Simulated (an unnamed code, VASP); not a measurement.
## Two plane-wave programs on PtWC3

The input INCAR:

```
PREC     = Accurate       # precision mode
ENCUT    = 600            # plane-wave cutoff, eV
EDIFF    = 1E-6           # SCF threshold, eV
ISMEAR   = 0              # smearing method
SIGMA    = 0.1            # smearing width, eV
LREAL    = False          # projectors in reciprocal space
LASPH    = True           # aspherical terms in the spheres
NELM     = 60             # most SCF steps
ALGO     = Fast           # electronic algorithm
ISIF     = 3              # what is computed and relaxed
LWAVE    = False          # write WAVECAR
LCHARG   = False          # write CHGCAR
GGA      = PE             # functional
IBRION   = 2              # ionic algorithm
NSW      = 100            # ionic steps
EDIFFG   = -0.01          # ionic threshold
```

Contents of KPOINTS:

```
Automatic mesh
0
Gamma
  10 10 10
```

The input POSCAR:

```
PtWC3
1.0
    3.9265320746      0.0000000000      0.0000000000
    0.0000000000      3.9265320746      0.0000000000
    0.0000000000      0.0000000000      3.9265320746
Pt W C
1 1 3
Direct
    0.5000000000      0.5000000000      0.5000000000
    0.0000000000      0.0000000000      0.0000000000
    0.0000000000      0.5000000000      0.5000000000
    0.5000000000      0.0000000000      0.5000000000
    0.5000000000      0.5000000000      0.0000000000
```

Input for the unnamed code:

```yaml
crystal:
  lattice:
    - [3.9265320746, 0.0, 0.0]
    - [0.0, 3.9265320746, 0.0]
    - [0.0, 0.0, 3.9265320746]
  atoms:
    - { symbol: Pt, position: [0.5, 0.5, 0.5] }
    - { symbol: W, position: [0.0, 0.0, 0.0] }
    - { symbol: C, position: [0.0, 0.5, 0.5] }
    - { symbol: C, position: [0.5, 0.0, 0.5] }
    - { symbol: C, position: [0.5, 0.5, 0.0] }
basis:
  ecutwfc: 420
kpoints:
  mp_grid: { grid: [10, 10, 10] }
hamiltonian:
  xc: pbe
scf:
  occupations: { method: gaussian, width: 0.1 }
output:
  forces: true
  stress: true
  eigenvalues: true
relax:
  adjacent_minimum: "off"
  f_tol: 0.01
  max_steps: 80
  cell: { stress_tol: 0.05 }
```

Change from the starting cell: species swapped into the RbMgF3 type (Pm-3m, No. 221).

Alike in both runs: task relaxation of cell and atoms; functional PBE; k mesh 10 × 10 × 10; occupations gaussian, width 0.1 eV; no spin polarisation.

```csv
,VASP,unnamed code
version,VASP 6.6.1,unnamed code
potentials or method,"VASP PAW PBE potentials, release 64 (Pt, W_sv, C)","scalar-relativistic, plane waves, PAW"
plane-wave cutoff (eV),600,420
valence electrons in the cell,36,44
```

|  | VASP | unnamed code | unnamed code less VASP |
| --- | --- | --- | --- |
| gap on the k mesh at the Fermi level, each at its own relaxed structure (eV) | none | none | - |
| relaxed volume (Å³/atom) | 12.14 | 12.14 | -0.001 |
| relaxed length of the cell vector where the two differ most in proportion (Å) | 3.930 | 3.930 | -0.0001 |

A gap of «none» marks a metal or a gap that the smearing closes. VASP's potentials hold 36 valence electrons a cell and the unnamed code's 44, so a difference there can come from the potentials and not from the codes.

Neither program's run includes spin-orbit coupling.

Run times:

|  | unnamed code | VASP |
| --- | --- | --- |
| wall time | 42 s | not given |
| run on | 1 thread | 1 core |
| processor | Arm Neoverse N1 | virtual AMD Turin |
| launch command | `dft run input.yaml --threads 1 --pin off --max-ram 2048MiB --backend cpu --events-out ev --progress --plain --runs-dir out` | `mpirun -np 1 vasp_std > vasp.out` |

Each run was timed once on a shared host, so it is rough. The unnamed code's time covers its whole relaxation, of 4 steps. The unnamed code was a development build. These times show the scale of the cost.
